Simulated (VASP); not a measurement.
# ZnHOF (Pnma) in VASP: a series of runs

Aim: see how the results for ZnHOF move with the level of theory and the settings. Levels: PBE, r2SCAN. Tasks: electric field gradients.

Program: VASP 6.6.1. These are calculated values, not measurements. Logs are shortened: lines on timing, memory, paths and dates and some standing lists are left out, and cuts for length are marked.

### Step 1. The cell of the first run

Symmetry: Pnma, No. 62, orthorhombic system. The conventional cell has a = 10.228 Å, b = 3.112 Å, c = 4.716 Å, α = 90.00°, β = 90.00°, γ = 90.00°. Zn (site symmetry m) has 3 F at 2.02 to 2.05 Å and 3 O at 2.12 to 2.13 Å and 3 H at 2.68 to 2.69 Å within 2.7 Å. H (site symmetry m) has 1 O at 0.90 Å within 1.2 Å. Within 1.2 Å of O (site symmetry m) lie 1 H at 0.90 Å. Within 2.7 Å of F (site symmetry m) lie 3 Zn at 2.02 to 2.05 Å and 1 H at 2.12 Å.

### Step 2. Electric field gradients, PBE

File INCAR:

```
SYSTEM = ZnHOF
PREC = Accurate ; ENCUT = 520
EDIFF = 1E-8 ; ISMEAR = -1
SIGMA = 0.02 ; LREAL = Auto
LASPH = .True. ; NELM = 100
ALGO = Normal ; ISIF = 2
LWAVE = .False. ; LCHARG = .False.
GGA = PE ; LEFG = .True.
NBANDS = 66
```

File KPOINTS:

```
regular mesh
0
Gamma
  2 7 5
  0 0 0
```

File POSCAR:

```
ZnHOF
1.0
   10.2280000000      0.0000000000      0.0000000000
    0.0000000000      3.1125000000      0.0000000000
    0.0000000000      0.0000000000      4.7165000000
Zn H O F
4 4 4 4
Direct
    0.1381600000      0.7500000000      0.5313000000
    0.3618400000      0.2500000000      0.0313000000
    0.6381600000      0.7500000000      0.9687000000
    0.8618400000      0.2500000000      0.4687000000
    0.9394000000      0.7500000000      0.9029000000
    0.5606000000      0.2500000000      0.4029000000
    0.4394000000      0.7500000000      0.5971000000
    0.0606000000      0.2500000000      0.0971000000
    0.4490000000      0.7500000000      0.7870000000
    0.0510000000      0.2500000000      0.2870000000
    0.9490000000      0.7500000000      0.7130000000
    0.5510000000      0.2500000000      0.2130000000
    0.2040000000      0.2500000000      0.7740000000
    0.2960000000      0.7500000000      0.2740000000
    0.7040000000      0.2500000000      0.7260000000
    0.7960000000      0.7500000000      0.2260000000
```

Potentials or basis: VASP PAW PBE potentials, release 64 (Zn, H, O, F).

Started as:

```sh
$ cat potpaw_PBE.64/Zn/POTCAR potpaw_PBE.64/H/POTCAR potpaw_PBE.64/O/POTCAR potpaw_PBE.64/F/POTCAR > POTCAR
$ mpirun -np 1 vasp_std > vasp.out
```

OUTCAR:

```text
SYSTEM = ZnHOF
   PREC = Accurate
   ENCUT = 520
   EDIFF = 1E-8
   ISMEAR = -1
   LREAL = Auto
   LASPH = .True.
   NELM = 100
   ISIF = 2
   GGA = PE

 ion  position               nearest neighbor table
   1  0.138  0.750  0.531-  14 2.02  13 2.05  13 2.05  11 2.12  10 2.13  10 2.13
   2  0.362  0.250  0.031-  13 2.02  14 2.05  14 2.05  12 2.12   9 2.13   9 2.13
   3  0.638  0.750  0.969-  16 2.02  15 2.05  15 2.05   9 2.12  12 2.13  12 2.13
   4  0.862  0.250  0.469-  15 2.02  16 2.05  16 2.05  10 2.12  11 2.13  11 2.13
   5  0.939  0.750  0.903-  11 0.90
   6  0.561  0.250  0.403-  12 0.90
   7  0.439  0.750  0.597-   9 0.90
   8  0.061  0.250  0.097-  10 0.90
   9  0.449  0.750  0.787-   7 0.90   3 2.12   2 2.13   2 2.13
  10  0.051  0.250  0.287-   8 0.90   4 2.12   1 2.13   1 2.13
  11  0.949  0.750  0.713-   5 0.90   1 2.12   4 2.13   4 2.13
  12  0.551  0.250  0.213-   6 0.90   2 2.12   3 2.13   3 2.13
  13  0.204  0.250  0.774-   2 2.02   1 2.05   1 2.05
  14  0.296  0.750  0.274-   1 2.02   2 2.05   2 2.05
  15  0.704  0.250  0.726-   4 2.02   3 2.05   3 2.05
  16  0.796  0.750  0.226-   3 2.02   4 2.05   4 2.05

  LATTYP: Found a simple orthorhombic cell.
 ALAT       =     3.1125000000
 B/A-ratio  =     1.5153413655
 C/A-ratio  =     3.2861044177

  Lattice vectors:

 A1 = (   0.0000000000,   3.1125000000,   0.0000000000)
 A2 = (   0.0000000000,   0.0000000000,   4.7165000000)
 A3 = (  10.2280000000,   0.0000000000,   0.0000000000)

Analysis of symmetry for initial positions (statically):
=====================================================================
 Subroutine PRICEL returns:
 Original cell was already a primitive cell.

 Routine SETGRP: Setting up the symmetry group for a
 simple orthorhombic supercell.

 Subroutine GETGRP returns: Found  8 space group operations
 (whereof  2 operations were pure point group operations)
 out of a pool of  8 trial point group operations.

The static configuration has the point symmetry S_2 .
 The point group associated with its full space group is D_2h.

Analysis of symmetry for dynamics (positions and initial velocities):
=====================================================================
 Subroutine PRICEL returns:
 Original cell was already a primitive cell.

 Routine SETGRP: Setting up the symmetry group for a
 simple orthorhombic supercell.

 Subroutine GETGRP returns: Found  8 space group operations
 (whereof  2 operations were pure point group operations)
 out of a pool of  8 trial point group operations.

The dynamic configuration has the point symmetry S_2 .
 The point group associated with its full space group is D_2h.

 Subroutine INISYM returns: Found  8 space group operations
 (whereof  2 operations are pure point group operations),
 and found     1 'primitive' translations

----------------------------------------------------------------------------------------

                                     Primitive cell

  volume of cell :     150.1481

  direct lattice vectors                    reciprocal lattice vectors
    10.228000000  0.000000000  0.000000000     0.097770825  0.000000000  0.000000000
     0.000000000  3.112500000  0.000000000     0.000000000  0.321285141  0.000000000
     0.000000000  0.000000000  4.716500000     0.000000000  0.000000000  0.212021626

  length of vectors
    10.228000000  3.112500000  4.716500000     0.097770825  0.321285141  0.212021626

  position of ions in fractional coordinates (direct lattice)
     0.138160000  0.750000000  0.531300000
     0.361840000  0.250000000  0.031300000
     0.638160000  0.750000000  0.968700000
     0.861840000  0.250000000  0.468700000
     0.939400000  0.750000000  0.902900000
     0.560600000  0.250000000  0.402900000
[... 8 lines left out ...]
     0.704000000  0.250000000  0.726000000
     0.796000000  0.750000000  0.226000000

  ion indices of the primitive-cell ions
   primitive index   ion index
                 1           1
                 2           2
                 3           3
                 4           4
                 5           5
                 6           6
[... 8 lines left out ...]
                15          15
                16          16

[... 30 lines left out ...]
  0.000000  0.142857  0.000000      2.000000
  0.500000  0.142857  0.000000      2.000000
  0.000000  0.285714  0.000000      2.000000
  0.500000  0.285714  0.000000      2.000000
[... 16 lines left out ...]
  0.000000  0.428571  0.400000      4.000000
  0.500000  0.428571  0.400000      4.000000
   k-points           NKPTS =     24   k-points in BZ     NKDIM =     24   number of bands    NBANDS=     66
   number of dos      NEDOS =    301   number of ions     NIONS =     16
   total plane-waves  NPLWV =  69120
   dimension x,y,z NGX =    80 NGY =   24 NGZ =   36
   dimension x,y,z NGXF=   160 NGYF=   48 NGZF=   72
   ions per type =               4   4   4   4
   NGX,Y,Z   is equivalent  to a cutoff of  13.00, 12.82, 12.69 a.u.
   NGXF,Y,Z  is equivalent  to a cutoff of  26.01, 25.64, 25.38 a.u.
 SYSTEM =  ZnHOF
   PREC   = accura    normal or accurate (medium, high low for compatibility)
   ISTART =      0    job   : 0-new  1-cont  2-samecut
   ICHARG =      2    charge: 1-file 2-atom 10-const
   ISPIN  =      1    spin polarized calculation?
   LNONCOLLINEAR =      F non collinear calculations
   LSORBIT =      F    spin-orbit coupling
   LASPH  =      T    aspherical Exc in radial PAW
   ENCUT  =  520.0 eV  38.22 Ry    6.18 a.u.  19.02  5.79  8.77*2*pi/ulx,y,z
   NELM   =    100;   NELMIN=  2; NELMDL= -5     # of ELM steps
   EDIFF  = 0.1E-07   stopping-criterion for ELM
   LREAL  =      T    real-space projection
   EDIFFG = 0.1E-06   stopping-criterion for IOM
   NSW    =      0    number of steps for IOM
   IBRION =     -1    ionic relax: 0-MD 1-quasi-New 2-CG
   NFREE  =      0    steps in history (QN), initial steepest desc. (CG)
   ISIF   =      2    stress and relaxation
   ISYM   =      2    0-nonsym 1-usesym 2-fastsym
   POTIM  = 0.5000    time-step for ionic-motion
   TEBEG  =    0.0;   TEEND  =   0.0 temperature during run
   PSTRESS=    0.0 pullay stress
   NELECT =     104.0000    total number of electrons
   NUPDOWN=      -1.0000    fix difference up-down
   EMIN   =  10.00;   EMAX   =-10.00  energy-range for DOS
   EFERMI =   0.00;   METHOD = LEGACY
   ISMEAR =    -1;   SIGMA  =   0.02  broadening in eV -4-tet -1-fermi 0-gaus
   EFERMI_NEDOS =   21; number of points for ismear=-14 and -15
   IALGO  =     38    algorithm
   IMIX   =      4    mixing-type and parameters
     AMIX     =   0.40;   BMIX     =  1.00
     AMIX_MAG =   1.60;   BMIX_MAG =  1.00
  volume/ion in A,a.u.               =       9.38        63.33
  Fermi-wavevector in a.u.,A,eV,Ry     =   1.448480  2.737231 28.546324  2.098096
  Thomas-Fermi vector in A             =   2.566316
   LORBIT       =      0    0 simple, 1 ext, 2 COOP (PROOUT), +10 PAW based schemes
   GGA     = PE    functional components
   LHFCALC =     F    Hartree Fock is set to
   AEXX    =    0.0000 exact exchange contribution
   IVDW    =     0    specifies the selected vdW correction
   LEPSILON=     F    determine dielectric tensor
   LRPA    =     F    only Hartree local field effects (RPA)
 non-spin polarized calculation
  energy-cutoff  :      520.00
  volume of cell :      150.15
 maximum number of plane-waves:      4074
 NGX is ok and might be reduce to    80
   NGX = 39   NGY = 11   NGZ = 17

 number of electron     103.9999965 magnetization

 Free energy of the ion-electron system (eV)
  ---------------------------------------------------
  ext. energy  EPLUGINS =         0.00000000
  ---------------------------------------------------
  free energy    TOTEN  =       -69.46267287 eV

  energy without entropy =      -69.46267287  energy(sigma->0) =      -69.46267287

 E-fermi :   0.7694     XC(G=0): -10.3203

 val. band max:        0.2588088078   @ k =   0.0000   0.0000   0.0000
 cond. band min:       2.8451759081   @ k =   0.0000   0.0000   0.0000
 fundamental gap:      2.5863671003
 Fermi energy:         0.7694303550

 k-point     1 :       0.0000    0.0000    0.0000
  band No.  band energies     occupation
      1     -22.6539      2.00000
      2     -22.6334      2.00000
      3     -22.3063      2.00000
      4     -22.3003      2.00000
      5     -18.5293      2.00000
      6     -18.4739      2.00000
[... 1597 lines left out ...]
     63      11.3601      0.00000
     64      11.3601      0.00000
 [bands above 64 left out]

------------------------ aborting loop because EDIFF is reached ----------------------------------------

  FORCE on cell =-STRESS in cart. coord.  units (eV):
  Direction    XX          YY          ZZ          XY          YZ          ZX
  --------------------------------------------------------------------------------------
  -------------------------------------------------------------------------------------
  Total        3.7155161      6.0673325     19.9676582      0.0000000     -0.0000000      0.0000000
  in kB       39.6469528     64.7423499    213.0677884      0.0000000     -0.0000000      0.0000000
  external PRESSURE =     105.8190303 kB  Pullay stress =       0.0000000 kB

 VOLUME and BASIS-vectors are now :
 -----------------------------------------------------------------------------
  energy-cutoff  :      520.00
  volume of cell :      150.15
      direct lattice vectors                 reciprocal lattice vectors
    10.228000000  0.000000000  0.000000000     0.097770825  0.000000000  0.000000000
     0.000000000  3.112500000  0.000000000     0.000000000  0.321285141  0.000000000
     0.000000000  0.000000000  4.716500000     0.000000000  0.000000000  0.212021626

 POSITION                                       TOTAL-FORCE (eV/Angst)
 -----------------------------------------------------------------------------------
      1.41310      2.33437      2.50588        -1.370027     -0.000000     -0.593597
      3.70090      0.77812      0.14763         1.370027      0.000000     -0.593597
      6.52710      2.33437      4.56887        -1.370027      0.000000      0.593597
      8.81490      0.77812      2.21062         1.370027      0.000000      0.593597
      9.60818      2.33437      4.25853        -0.744995      0.000000      4.517000
      5.73382      0.77812      1.90028         0.744995      0.000000      4.517000
[... 8 lines left out ...]
      7.20051      0.77812      3.42418        -0.139880      0.000000     -0.145968
      8.14149      2.33437      1.06593         0.139880      0.000000     -0.145968
 -----------------------------------------------------------------------------------
    total drift:                                0.000000     -0.000000     -0.000000

  FREE ENERGIE OF THE ION-ELECTRON SYSTEM (eV)
  ---------------------------------------------------
  free  energy   TOTEN  =       -69.4626728706 eV

  energy  without entropy=      -69.4626728706  energy(sigma->0) =      -69.46267287

 Electric field gradients (V/A^2)
---------------------------------------------------------------------
 ion       V_xx      V_yy      V_zz      V_xy      V_xz      V_yz
---------------------------------------------------------------------
   1      -2.770    -6.315     9.084     0.000     8.544    -0.000
   2      -2.770    -6.315     9.084    -0.000    -8.544     0.000
   3      -2.770    -6.315     9.084    -0.000    -8.544     0.000
   4      -2.770    -6.315     9.084     0.000     8.544    -0.000
   5     -32.721   -34.248    66.969    -0.000   -10.759    -0.000
   6     -32.721   -34.248    66.969    -0.000    10.759    -0.000
[... 8 lines left out ...]
  15     -21.580    24.118    -2.538     0.000   -59.635     0.000
  16     -21.580    24.118    -2.538     0.000    59.635    -0.000
---------------------------------------------------------------------

 Electric field gradients after diagonalization (V/A^2)
 (convention: |V_zz| > |V_xx| > |V_yy|)
----------------------------------------------------------------------
 ion       V_xx      V_yy      V_zz     asymmetry (V_yy - V_xx)/ V_zz
----------------------------------------------------------------------
   1      -7.241    -6.315    13.556       0.068
   2      -7.241    -6.315    13.556       0.068
   3      -7.241    -6.315    13.556       0.068
   4      -7.241    -6.315    13.556       0.068
   5     -34.248   -33.869    68.117       0.006
   6     -34.248   -33.869    68.117       0.006
[... 8 lines left out ...]
  15      48.331    24.118   -72.449       0.334
  16      48.331    24.118   -72.449       0.334
----------------------------------------------------------------------

           NMR quadrupolar parameters

 Cq : quadrupolar parameter    Cq=e*Q*V_zz/h
 eta: asymmetry parameters     (V_yy - V_xx)/ V_zz
 Q  : nuclear electric quadrupole moment in mb (millibarn)
----------------------------------------------------------------------
 ion       Cq(MHz)       eta       Q (mb)
----------------------------------------------------------------------
   1       0.033       0.068       1.000
   2       0.033       0.068       1.000
   3       0.033       0.068       1.000
   4       0.033       0.068       1.000
   5       0.165       0.006       1.000
   6       0.165       0.006       1.000
[... 8 lines left out ...]
  15      -0.175       0.334       1.000
  16      -0.175       0.334       1.000
----------------------------------------------------------------------
```

It took 8.2 min on 1 thread of Intel Xeon Platinum 8259CL at 2.50GHz (Skylake/Cascade Lake), shared host; peak memory 0.33 GiB.

What came out:

```yaml
Free_energy: -69.4627 eV
Pressure: 10.6 GPa
Largest_force: 4.857 eV/Å
Band_gap_on_the_k_mesh: 2.59 eV, direct
```

Forces in eV/Å, atoms in the order of the input:
```
Zn  -1.370  0.000 -0.594
Zn   1.370  0.000 -0.594
Zn  -1.370  0.000  0.594
Zn   1.370  0.000  0.594
H   -0.745  0.000  4.517
H    0.745  0.000  4.517
H   -0.745  0.000 -4.517
H    0.745  0.000 -4.517
O    0.661  0.000  4.812
O   -0.661  0.000  4.812
O    0.661  0.000 -4.812
O   -0.661  0.000 -4.812
F   -0.140  0.000  0.146
F    0.140  0.000  0.146
F   -0.140  0.000 -0.146
F    0.140  0.000 -0.146
```

Levels at points of the mesh, in eV from the valence-band top:
```csv
k point,band 50,band 51,band 52,band 53,band 54,band 55
"(0.00, 0.00, 0.00)",-0.39,-0.05,0.00,2.59,4.90,5.39
"(0.50, 0.00, 0.00)",-0.48,-0.02,-0.02,3.44,3.44,6.73
```

Electric field gradients, principal values (V/Å²):
```tsv
atom	least	middle	greatest (by size)
1 Zn	-6.315	-7.241	13.556
2 Zn	-6.315	-7.241	13.556
3 Zn	-6.315	-7.241	13.556
4 Zn	-6.315	-7.241	13.556
5 H	-33.869	-34.248	68.117
6 H	-33.869	-34.248	68.117
7 H	-33.869	-34.248	68.117
8 H	-33.869	-34.248	68.117
9 O	-34.147	-60.199	94.347
10 O	-34.147	-60.199	94.347
11 O	-34.147	-60.199	94.347
12 O	-34.147	-60.199	94.347
13 F	24.118	48.331	-72.449
14 F	24.118	48.331	-72.449
15 F	24.118	48.331	-72.449
16 F	24.118	48.331	-72.449
```

Caveat: without QUAD_EFG the Cq values of the log hold for a quadrupole moment of 1 mb, not for the nuclei; forces of over 1 eV/Å act on the atoms, so gaps and moduli don't describe the material at rest.

(Continued in part 2 of 2.)
